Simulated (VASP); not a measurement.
A run of VASP 6.6.1 is set up as follows.

File INCAR:

```
PREC = Accurate
ENCUT = 520
EDIFF = 1E-6
ISMEAR = 1
SIGMA = 0.15
LREAL = F
LASPH = T
NELM = 120
ALGO = Normal
ISIF = 2
LWAVE = F
LCHARG = F
GGA = PE
NBANDS = 36
GGA_COMPAT = F
```

File KPOINTS:

```
Automatic mesh
0
Gamma
  4 4 2
```

POSCAR

```
LuAlGe2
1.0
    4.1242060000      0.0055070000     -0.0016160000
   -2.0573330000      3.5592390000      0.0003200000
   -0.0025700000     -0.0008960000      6.5462690000
Al Lu Ge
1 1 2
Direct
    0.6784364635      0.3684201170      0.3587037836
    0.9872238560      0.9900746220      0.9931354073
    0.3217579037      0.6750456286      0.2518400857
    0.6763822442      0.3173634055      0.7511684102
```

Potentials or basis: VASP PAW PBE potentials, release 64 (Al, Lu, Ge_d).

Launch:

```bash
$ cat potpaw_PBE.64/Al/POTCAR potpaw_PBE.64/Lu/POTCAR potpaw_PBE.64/Ge_d/POTCAR > POTCAR
$ mpirun -np 1 vasp_std > vasp.out
```

**Question.** What does it give for the pressure?

**Answer.** 0.5 GPa.

**Question.** What does it give for the band gap on the k mesh?

**Answer.** Zero (bands 28 and 29 overlap by 1.76 eV).

**Question.** Predict the largest force.

**Answer.** 1.109 eV/Å.

Stress tensor (GPa, compression positive):
```
-0.65 -0.32  0.64
-0.32 -2.10 -1.49
 0.64 -1.49  4.40
```

Caveat: the k points lie up to 0.48 Å⁻¹ apart, too coarse for converged energies and pressures of a metal; spin-orbit coupling is left out, which moves the levels of the heavy elements; forces of over 1 eV/Å act on the atoms, so gaps and moduli don't describe the material at rest.

The PBE single point behind this (4 atoms in its input) took 50 s of wall time on one MPI rank of Intel Xeon (Emerald Rapids). The host was shared, so the time is rough.
